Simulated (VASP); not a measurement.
Input of a VASP 6.6.1 run:

File POSCAR:

```
TiO2
1.0
    3.3671171168      0.0000000000      0.0000000000
    0.0000000000      3.3671171168      0.0000000000
    0.0000000000      0.0000000000      5.2053215563
Ti O
2 4
Direct
    0.5000000000      0.5000000000      0.5000000000
    0.0000000000      0.0000000000      0.0000000000
    0.0000000000      0.5000000000      0.6626495867
    0.5000000000      0.0000000000      0.8373504133
    0.5000000000      0.0000000000      0.3373504133
    0.0000000000      0.5000000000      0.1626495867
```

File INCAR.step1:

```
SYSTEM = TiO2
PREC = Accurate ; ENCUT = 520
ISMEAR = 0 ; SIGMA = 0.1
LREAL = .False. ; LASPH = .True.
NELM = 80 ; NBANDS = 33
GGA = PE ; ALGO = Normal
EDIFF = 1E-4 ; LWAVE = .True.
LCHARG = .False.
```

Contents of INCAR.step2:

```
SYSTEM = TiO2
PREC = Accurate ; ENCUT = 520
EDIFF = 1E-6 ; ISMEAR = 0
SIGMA = 0.1 ; LREAL = .False.
LASPH = .True. ; NELM = 80
ALGO = Normal ; ISIF = 2
LWAVE = .False. ; LCHARG = .True.
METAGGA = R2SCAN ; LMIXTAU = .True.
LELF = .True. ; LVHAR = .True.
NBANDS = 33 ; ISTART = 1
```

Contents of KPOINTS:

```
Automatic mesh
0
Gamma
  6 6 4
  0 0 0
```

Potentials or basis: VASP PAW PBE potentials, release 64 (Ti_sv, O).

The run is started by

```console
$ cat potpaw_PBE.64/Ti_sv/POTCAR potpaw_PBE.64/O/POTCAR > POTCAR
$ cp INCAR.step1 INCAR
$ mpirun -np 1 vasp_std > vasp.out
$ cp INCAR.step2 INCAR
$ mpirun -np 1 vasp_std > vasp.out
```

Problem. Predict the largest force.

Solution. 0.097 eV/Å.

Problem. What does it give for the band gap on the k mesh?

Solution. 2.95 eV (least direct gap 2.98 eV).

Problem. Predict the pressure.

Solution. 1.5 GPa.

Stress tensor (GPa, compression positive):
```
1.92 0.00 0.00
0.00 1.92 0.00
0.00 0.00 0.78
```

Caveat: the PAW data sets were made with another functional, which shifts forces and pressure a little. A k mesh can miss the band edges.

Timing: the r2SCAN single point behind this (6 atoms in its input) took 5.7 min (wall time) on one MPI rank of AMD EPYC 7R43 (Zen 3). The host was shared with other jobs.
